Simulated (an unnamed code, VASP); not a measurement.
## Re: VASP beside the unnamed code

The input INCAR:

```
  ALGO = Normal
  EDIFF = 1E-6
  ENCUT = 520
  ISIF = 2
  ISMEAR = -1
  LASPH = True
  LCHARG = True
  LELF = True
  LREAL = False
  LVHAR = True
  LWAVE = False
  NBANDS = 10
  NELM = 80
  PREC = Accurate
  SIGMA = 0.1
```

The input KPOINTS:

```
k-points
0
Gamma
  14 14 14
```

File POSCAR:

```
Re
1.0
    2.6054850009      0.0000000000      0.0000000000
    0.0000000000      2.6054850009      0.0000000000
    0.0000000000      0.0000000000      2.6054850009
Re
1
Direct
    0.0000000000      0.0000000000      0.0000000000
```

Input for the unnamed code:

```yaml
crystal:
  lattice:
    - [2.6054850009, 0.0, 0.0]
    - [0.0, 2.6054850009, 0.0]
    - [0.0, 0.0, 2.6054850009]
  atoms:
    - { symbol: Re, position: [0.0, 0.0, 0.0] }
hamiltonian:
  xc: lda
  pseudopotentials:
    kind: paw
    paw:
      Re: "pseudopotentials/Re.paw"
basis:
  ecutwfc: 420
  fft_grid_basis: typed
kpoints:
  mp_grid: { grid: [14, 14, 14], shift: [0, 0, 0] }
magnetization:
  spin_polarized: false
scf:
  occupations: { method: fermi_dirac, width: 0.1 }
  lower_state_search: "off"
output:
  stress: true
```

Alike in both runs: task single point; functional LDA; k mesh 14 × 14 × 14; occupations fermi-dirac, width 0.1 eV; no spin polarisation.

|  | VASP | unnamed code |
| --- | --- | --- |
| version | VASP 6.6.1 | unnamed code |
| potentials or method | VASP PAW LDA potentials, release 64 (Re), cutoff 520 eV | plane waves (420 eV) with PAW, scalar-relativistic |
| valence electrons in the cell | 7 | 15 |

```tsv
	VASP	unnamed code	unnamed code less VASP
pressure (GPa)	-19.6	-19.5	+0.13
```

LDA's correlation is that of Perdew and Zunger in VASP and of Perdew and Wang (1992) in the unnamed code. VASP's potentials hold 7 valence electrons a cell and the unnamed code's 15, so a difference there can come from the potentials and not from the codes.

Spin-orbit coupling is off throughout.

How long it took:

- unnamed code: 0.95 s of wall time on 2 threads of an Arm Neoverse V1.

Each time is that of a single run on a host shared with other jobs, which can slow it. A run may also have computed things that aren't shown. The unnamed code was a development build. These times show the scale of the cost.
